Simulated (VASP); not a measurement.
A run of VASP 6.6.1:

The input INCAR:

```
SYSTEM = La2O3
PREC = Accurate ; ENCUT = 520
EDIFF = 1E-6 ; ISMEAR = -1
SIGMA = 0.02 ; LREAL = .False.
LASPH = .True. ; NELM = 100
ALGO = Normal ; ISIF = 2
LWAVE = .False. ; LCHARG = .False.
GGA = PE ; NBANDS = 28
```

Contents of KPOINTS:

```
Automatic mesh
0
Gamma
  12 12 4
  0 0 0
```

The input POSCAR:

```
La2O3
1.0
    4.0138035754      0.0000000000      0.0000000000
   -2.0069017877      3.4760558621      0.0000000000
    0.0000000000      0.0000000000      6.2487516960
La O
2 3
Direct
    0.6666666667      0.3333333333      0.7500438859
    0.3333333333      0.6666666667      0.2499561141
    0.6666666667      0.3333333333      0.3550802739
    0.3333333333      0.6666666667      0.6449197261
    0.0000000000      0.0000000000      0.0000000000
```

Potentials or basis: VASP PAW PBE potentials, release 64 (La, O).

Launch:

```bash
$ cat potpaw_PBE.64/La/POTCAR potpaw_PBE.64/O/POTCAR > POTCAR
$ mpirun -np 1 vasp_std > vasp.out
```

Hardware: 1 thread of Intel(R) Xeon(R) 6975P-C (Granite Rapids), with other jobs on the host.

Question: How long does it take, and how much memory?

Answer: Run time: 2 min on 1 thread of Intel(R) Xeon(R) 6975P-C (Granite Rapids), on a shared host, peak memory 0.3 GiB. Counts: scf iterations 16, k points 69.
